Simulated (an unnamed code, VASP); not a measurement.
## Two plane-wave programs on SiSn2

File POSCAR:

```
SiSn2
1.0
    0.0000000000      3.1901399512      3.1901399512
    3.1901399512      0.0000000000      3.1901399512
    3.1901399512      3.1901399512      0.0000000000
Si Sn
1 2
Direct
    0.0000000000      0.0000000000      0.0000000000
    0.2500000000      0.2500000000      0.2500000000
    0.7500000000      0.7500000000      0.7500000000
```

Contents of INCAR.step1:

```
  PREC = Accurate
  ENCUT = 600
  ISMEAR = 0
  SIGMA = 0.1
  LREAL = F
  LASPH = T
  NELM = 80
  GGA = PE
  ALGO = Normal
  EDIFF = 1E-4
  LWAVE = T
  LCHARG = F
```

The input INCAR.step2:

```
  PREC = Accurate
  ENCUT = 600
  EDIFF = 1E-7
  ISMEAR = 0
  SIGMA = 0.1
  LREAL = F
  LASPH = T
  NELM = 80
  ALGO = Normal
  ISIF = 3
  LWAVE = F
  LCHARG = F
  METAGGA = R2SCAN
  LMIXTAU = T
  IBRION = 2
  NSW = 90
  EDIFFG = -0.04
  ISTART = 1
```

File KPOINTS:

```
Automatic mesh
0
Gamma
  6 6 6
```

Input for the unnamed code:

```yaml
crystal:
  lattice:
    - [0.0, 3.1901399512, 3.1901399512]
    - [3.1901399512, 0.0, 3.1901399512]
    - [3.1901399512, 3.1901399512, 0.0]
  atoms:
    - { symbol: Si, position: [0.0, 0.0, 0.0] }
    - { symbol: Sn, position: [0.25, 0.25, 0.25] }
    - { symbol: Sn, position: [0.75, 0.75, 0.75] }
basis:
  ecutwfc: 500
kpoints:
  mp_grid: { grid: [6, 6, 6] }
hamiltonian:
  xc: r2scan
scf:
  occupations: { method: gaussian, width: 0.1 }
  lower_state_search: "off"
output:
  forces: true
  stress: true
  eigenvalues: true
relax:
  adjacent_minimum: "off"
  f_tol: 0.04
  max_steps: 70
  cell: { stress_tol: 0.4 }
```

Alike in both runs: task relaxation of cell and atoms; functional r2SCAN; k mesh 6 × 6 × 6; occupations gaussian, width 0.1 eV; no spin polarisation.

|  | VASP | unnamed code |
| --- | --- | --- |
| version | VASP 6.6.1 | unnamed code |
| potentials or method | VASP PAW PBE potentials, release 64 (Si, Sn_d), cutoff 600 eV | scalar-relativistic, plane waves, PAW |
| valence electrons in the cell | 32 | 32 |

```csv
,VASP,unnamed code,unnamed code less VASP
"gap on the k mesh at the Fermi level, each at its own relaxed structure (eV)",none,none,-
relaxed volume (Å³/atom),25.83,25.92,+0.088
relaxed cell length with the largest relative difference (Å),4.785,4.791,+0.0054
```

VASP's potentials were made for PBE, not for r2SCAN. A gap of «none» marks a metal or a gap that the smearing closes.

Noted on VASP's run: the volume moved by over 15 %.

Time and hardware:

|  | unnamed code | VASP |
| --- | --- | --- |
| wall time | 22 s | not given |
| run on | 1 thread | 1 core |
| processor | Arm Neoverse V2 | Intel Xeon 6975P-C (Granite Rapids) |
| launch command | `dft run input.yaml --threads 1 --pin off --max-ram 2560MiB --backend cpu --events-out ev --progress --plain --runs-dir out` | `mpirun -np 1 vasp_std > vasp.out` |

Each run was timed once on a host shared with other jobs, which can slow it. The unnamed code's time covers its whole relaxation, of 5 steps. The unnamed code was a development build. These times show the scale of the cost.
